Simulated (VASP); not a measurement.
# ZnO (P1) in VASP: further runs, part 2 of 2

VASP 6.6.1. The steps go on from the part before.

### Step 4. Electric field gradients, LDA (equal xy, yz and zx shear strains of +2 %)

Contents of INCAR:

```
ALGO = Normal
EDIFF = 1E-8
ENCUT = 520
GGA_COMPAT = F
ISIF = 2
ISMEAR = -1
LASPH = T
LCHARG = F
LEFG = T
LREAL = F
LWAVE = F
NBANDS = 26
NELM = 120
PREC = Accurate
SIGMA = 0.01
```

Contents of KPOINTS:

```
k-points
0
Gamma
  8 8 5
```

Contents of POSCAR:

```
ZnO
1.0
    3.2493987239      0.0324939872      0.0324939872
   -1.5965587435      2.7978148483      0.0118936248
    0.0520380000      0.0520380000      5.2038000000
Zn O
2 2
Direct
    0.3333333333      0.6666666667      0.0000000000
    0.6666666667      0.3333333333      0.5000000000
    0.3333333333      0.6666666667      0.3821000000
    0.6666666667      0.3333333333      0.8821000000
```

Potentials or basis: VASP PAW LDA potentials, release 64 (Zn, O).

The run is started by

```
> cat potpaw_LDA.64/Zn/POTCAR potpaw_LDA.64/O/POTCAR > POTCAR
> mpirun -np 1 vasp_std > vasp.out
```

OUTCAR:

```text
EDIFF = 1E-8
   ENCUT = 520
   ISIF = 2
   ISMEAR = -1
   LASPH = T
   LREAL = F
   NELM = 120
   PREC = Accurate

 ion  position               nearest neighbor table
   1  0.333  0.667  0.000-   4 1.95   4 1.96   3 1.99   4 2.01
   2  0.667  0.333  0.500-   3 1.96   3 1.97   3 1.99   4 1.99
   3  0.333  0.667  0.382-   2 1.96   2 1.97   2 1.99   1 1.99
   4  0.667  0.333  0.882-   1 1.95   1 1.96   2 1.99   1 2.01

  LATTYP: Found a triclinic cell.
 ALAT       =     3.2778801633
 B/A-ratio  =     2.3151510538
 C/A-ratio  =     0.9914101448
 COS(alpha) =     0.0011237702
 COS(beta)  =     0.5129592077
 COS(gamma) =     0.6255471913

  Lattice vectors:

 A1 = (  -1.6528399804,  -2.8303088355,  -0.0443876120)
 A2 = (  -0.0042432369,  -5.5760856838,   5.1475187632)
 A3 = (  -3.2493987239,  -0.0324939872,  -0.0324939872)

Analysis of symmetry for initial positions (statically):
=====================================================================
 Subroutine PRICEL returns:
 Original cell was already a primitive cell.

 Routine SETGRP: Setting up the symmetry group for a
 triclinic supercell.

 Subroutine GETGRP returns: Found  1 space group operations
 (whereof  1 operations were pure point group operations)
 out of a pool of  2 trial point group operations.

The static configuration has the point symmetry C_1 .

Analysis of symmetry for dynamics (positions and initial velocities):
=====================================================================
 Subroutine PRICEL returns:
[... 866 lines left out ...]

  FORCE on cell =-STRESS in cart. coord.  units (eV):
  Direction    XX          YY          ZZ          XY          YZ          ZX
  --------------------------------------------------------------------------------------
  -------------------------------------------------------------------------------------
  Total       -1.8085332     -1.8161131     -1.6476616     -0.5260092     -0.3296560     -0.3304358
  in kB      -60.9129000    -61.1681964    -55.4946113    -17.7164272    -11.1030893    -11.1293518
  external PRESSURE =     -59.1919026 kB  Pullay stress =       0.0000000 kB

 VOLUME and BASIS-vectors are now :
 -----------------------------------------------------------------------------
  energy-cutoff  :      520.00
  volume of cell :       47.57
      direct lattice vectors                 reciprocal lattice vectors
     3.249398724  0.032493987  0.032493987     0.306050649  0.174666674 -0.004807173
    -1.596558743  2.797814848  0.011893625    -0.003519095  0.355428599 -0.003519095
     0.052038000  0.052038000  5.203800000    -0.001903023 -0.001903023  0.192205323

 POSITION                                       TOTAL-FORCE (eV/Angst)
 -----------------------------------------------------------------------------------
      0.01876      1.87604      0.01876        -0.191682     -0.066139      0.050594
      1.66010      0.98029      2.62753         0.050154     -0.074312      0.041294
      0.03864      1.89592      2.00713        -0.068877      0.074424     -0.039889
      1.67998      1.00017      4.61590         0.210405      0.066027     -0.051998
 -----------------------------------------------------------------------------------
    total drift:                                0.000083      0.000290     -0.000144

  FREE ENERGIE OF THE ION-ELECTRON SYSTEM (eV)
  ---------------------------------------------------
  free  energy   TOTEN  =       -21.1108483789 eV

  energy  without entropy=      -21.1108483789  energy(sigma->0) =      -21.11084838

 Electric field gradients (V/A^2)
---------------------------------------------------------------------
 ion       V_xx      V_yy      V_zz      V_xy      V_xz      V_yz
---------------------------------------------------------------------
   1       0.381    -8.394     8.013     7.948     4.385    -0.279
   2      -8.408     0.589     7.819    -0.939    -4.826    -0.168
   3       2.267     1.318    -3.584     2.827     3.728     2.639
   4       1.417     2.127    -3.543     1.998     1.533     2.621
---------------------------------------------------------------------

 Electric field gradients after diagonalization (V/A^2)
 (convention: |V_zz| > |V_xx| > |V_yy|)
----------------------------------------------------------------------
 ion       V_xx      V_yy      V_zz     asymmetry (V_yy - V_xx)/ V_zz
----------------------------------------------------------------------
   1      10.642     2.739   -13.380       0.591
   2       9.147     0.674    -9.821       0.863
   3      -5.631    -1.049     6.680       0.686
   4      -4.661    -0.212     4.872       0.913
----------------------------------------------------------------------

           NMR quadrupolar parameters

 Cq : quadrupolar parameter    Cq=e*Q*V_zz/h
 eta: asymmetry parameters     (V_yy - V_xx)/ V_zz
 Q  : nuclear electric quadrupole moment in mb (millibarn)
----------------------------------------------------------------------
 ion       Cq(MHz)       eta       Q (mb)
----------------------------------------------------------------------
   1      -0.032       0.591       1.000
   2      -0.024       0.863       1.000
   3       0.016       0.686       1.000
   4       0.012       0.913       1.000
----------------------------------------------------------------------
```

OSZICAR:

```text
N       E                     dE             d eps       ncg     rms          rms(c)
DAV:   1     0.291501319767E+03    0.29150E+03   -0.18151E+04  8536   0.202E+03
DAV:   2     0.775410965890E+01   -0.28375E+03   -0.26618E+03  8786   0.411E+02
DAV:   3    -0.235347656195E+02   -0.31289E+02   -0.30877E+02  9268   0.139E+02
DAV:   4    -0.241661795541E+02   -0.63141E+00   -0.62986E+00  9488   0.202E+01
DAV:   5    -0.241693817770E+02   -0.32022E-02   -0.32020E-02  9102   0.150E+00    0.145E+01
DAV:   6    -0.210198229479E+02    0.31496E+01   -0.61153E+00 13548   0.618E+01    0.911E+00
DAV:   7    -0.211785143571E+02   -0.15869E+00   -0.27110E+00  8672   0.167E+01    0.542E+00
DAV:   8    -0.211621373933E+02    0.16377E-01   -0.58626E-01 11194   0.706E+00    0.168E+00
DAV:   9    -0.211089284983E+02    0.53209E-01   -0.10358E-01 12262   0.654E+00    0.338E-01
DAV:  10    -0.211108719871E+02   -0.19435E-02   -0.35164E-02  8610   0.134E+00    0.806E-02
DAV:  11    -0.211108635951E+02    0.83920E-05   -0.54842E-04 10096   0.512E-01    0.293E-02
DAV:  12    -0.211108474749E+02    0.16120E-04   -0.11655E-04 10666   0.351E-01    0.732E-03
DAV:  13    -0.211108495445E+02   -0.20696E-05   -0.13384E-05 12066   0.487E-02    0.915E-03
DAV:  14    -0.211108483858E+02    0.11587E-05   -0.32263E-06  9018   0.161E-02    0.167E-03
DAV:  15    -0.211108483938E+02   -0.79435E-08   -0.18634E-07  8848   0.569E-03    0.111E-03
DAV:  16    -0.211108483809E+02    0.12840E-07   -0.41127E-08  7736   0.320E-03    0.475E-04
DAV:  17    -0.211108483789E+02    0.20318E-08   -0.13607E-08  5476   0.110E-03
   1 F= -.21110848E+02 E0= -.21110848E+02  d E =-.583097E-11
```

Wall time 2.4 min (1 thread of Oxide Virtual Turin-like, shared host); peak memory 0.23 GiB.

What came out:

```yaml
Free_energy: -21.1108 eV
Pressure: -5.9 GPa
Largest_force: 0.227 eV/Å
Band_gap_on_the_k_mesh: 0.71 eV
Largest_electric_field_gradient_by_atom: Zn -13.4, -9.8; O +6.7, +4.9 V/Å²
```

Forces in eV/Å, atoms in the order of the input:
```
Zn  -0.192 -0.066  0.051
Zn   0.050 -0.074  0.041
O   -0.069  0.074 -0.040
O    0.210  0.066 -0.052
```

Electric field gradients, principal values (V/Å²):
| atom | least | middle | greatest (by size) |
| --- | --- | --- | --- |
| 1 Zn | 2.739 | 10.642 | -13.380 |
| 2 Zn | 0.674 | 9.147 | -9.821 |
| 3 O | -1.049 | -5.631 | 6.680 |
| 4 O | -0.212 | -4.661 | 4.872 |

Caveat: the cell differs from its parent crystal (equal xy, yz and zx shear strains of +2 %); the cell stands under tension; semilocal functionals underestimate gaps, and a narrow one can read as zero; without QUAD_EFG the Cq values of the log hold for a quadrupole moment of 1 mb, not for the nuclei.
